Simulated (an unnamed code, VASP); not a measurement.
CrGaPd3 in VASP and in the unnamed code

Contents of INCAR:

```
PREC     = Accurate       # precision mode
ENCUT    = 600            # plane-wave cutoff, eV
EDIFF    = 1E-6           # SCF threshold, eV
ISMEAR   = 0              # smearing method
SIGMA    = 0.1            # smearing width, eV
LREAL    = False          # projectors in reciprocal space
LASPH    = True           # aspherical terms in the spheres
NELM     = 80             # most SCF steps
ALGO     = Normal         # electronic algorithm
ISIF     = 3              # what is computed and relaxed
LWAVE    = False          # write WAVECAR
LCHARG   = False          # write CHGCAR
GGA      = PE             # functional
IBRION   = 2              # ionic algorithm
NSW      = 90             # ionic steps
EDIFFG   = -0.04          # ionic threshold
```

KPOINTS

```
Automatic mesh
0
Gamma
  4 4 4
```

POSCAR

```
CrGaPd3
1.0
    4.0874514762      0.0000000000      0.0000000000
    0.0000000000      4.0874514762      0.0000000000
    0.0000000000      0.0000000000      4.0874514762
Cr Ga Pd
1 1 3
Direct
    0.5000000000      0.5000000000      0.5000000000
    0.0000000000      0.0000000000      0.0000000000
    0.0000000000      0.5000000000      0.5000000000
    0.5000000000      0.0000000000      0.5000000000
    0.5000000000      0.5000000000      0.0000000000
```

Input for the unnamed code:

```yaml
crystal:
  lattice:
    - [4.0874514762, 0.0, 0.0]
    - [0.0, 4.0874514762, 0.0]
    - [0.0, 0.0, 4.0874514762]
  atoms:
    - { symbol: Cr, position: [0.5, 0.5, 0.5] }
    - { symbol: Ga, position: [0.0, 0.0, 0.0] }
    - { symbol: Pd, position: [0.0, 0.5, 0.5] }
    - { symbol: Pd, position: [0.5, 0.0, 0.5] }
    - { symbol: Pd, position: [0.5, 0.5, 0.0] }
basis:
  ecutwfc: 420
kpoints:
  mp_grid: { grid: [4, 4, 4] }
hamiltonian:
  xc: pbe
scf:
  occupations: { method: gaussian, width: 0.1 }
  lower_state_search: "off"
output:
  forces: true
  stress: true
  eigenvalues: true
relax:
  adjacent_minimum: "off"
  f_tol: 0.04
  max_steps: 70
  cell: { stress_tol: 0.4 }
```

Alike in both runs: task relaxation of cell and atoms; functional PBE; k mesh 4 × 4 × 4; occupations gaussian, width 0.1 eV; no spin polarisation.

|  | VASP | unnamed code |
| --- | --- | --- |
| version | VASP 6.6.1 | unnamed code |
| potentials or method | VASP PAW PBE potentials, release 64 (Cr_pv, Ga_d, Pd), cutoff 600 eV | scalar-relativistic, plane waves, PAW |
| valence electrons in the cell | 55 | 81 |

|  | VASP | unnamed code | unnamed code less VASP |
| --- | --- | --- | --- |
| gap on the k mesh at the Fermi level, each at its own relaxed structure (eV) | none | none | - |
| relaxed volume (Å³/atom) | 19.29 | 19.33 | +0.043 |
| relaxed cell length with the largest relative difference (Å) | 4.586 | 4.589 | +0.0034 |

A gap of «none» marks a metal or a gap that the smearing closes. VASP's potentials hold 55 valence electrons a cell and the unnamed code's 81, so a difference there can come from the potentials and not from the codes.

The k mesh is coarse, so the values compare programs but aren't converged. Noted on VASP's run: the volume moved by over 15 %.

How long it took:

- unnamed code: 29 s of wall time on 1 thread of an Arm Neoverse V1, started by `dft run input.yaml --threads 1 --pin off --max-ram 2560MiB --backend cpu --events-out ev --progress --plain --runs-dir out`.

Each time is that of a single run on a shared host, so it is rough. The unnamed code's time covers its whole relaxation, of 9 steps. The unnamed code was a development build. These times show the scale of the cost.
